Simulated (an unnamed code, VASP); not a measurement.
## MgRh in VASP and in the unnamed code

```xyz
2
Lattice="3.0834 0.0000 0.0000 0.0000 3.0834 0.0000 0.0000 0.0000 3.0834" Properties=species:S:1:pos:R:3 pbc="T T T"
Mg    0.0000    0.0000    0.0000
Rh    1.5417    1.5417    1.5417
```

Alike in both runs: functional PBEsol; k mesh 12 × 12 × 12; occupations fermi-dirac, width 0.1 eV; no spin polarisation.

The unnamed code relaxed the structure, and its values are those at the end. VASP's run is a single point on that final structure, the one shown.

```csv
,VASP,unnamed code
version,VASP 6.6.1,unnamed code
potentials or method,"VASP PAW PBE potentials, release 64 (Mg, Rh_pv)","PAW with the unnamed code's default frozen-core files, scalar-relativistic"
plane-wave cutoff (eV),600,420
valence electrons in the cell,17,27
```

|  | VASP | unnamed code | unnamed code less VASP |
| --- | --- | --- | --- |
| pressure (GPa) | 0.1 | 0.0 | -0.06 |

VASP's potentials were made for PBE, not for PBEsol. The functional is the same, so the differences come from potentials, cutoffs and numerics. VASP's potentials hold 17 valence electrons a cell and the unnamed code's 27, so a difference there can come from the potentials and not from the codes.

How long it took:

- unnamed code: 8.1 s of wall time on 1 thread of an Arm Neoverse V2, started by `dft run input.yaml --threads 1 --pin off --max-ram 3072MiB --backend cpu --events-out ev --progress --plain --runs-dir out`.

Each run was timed once on a shared host, so it is rough. The unnamed code's time covers its whole relaxation, of 4 steps. The unnamed code was a development build.
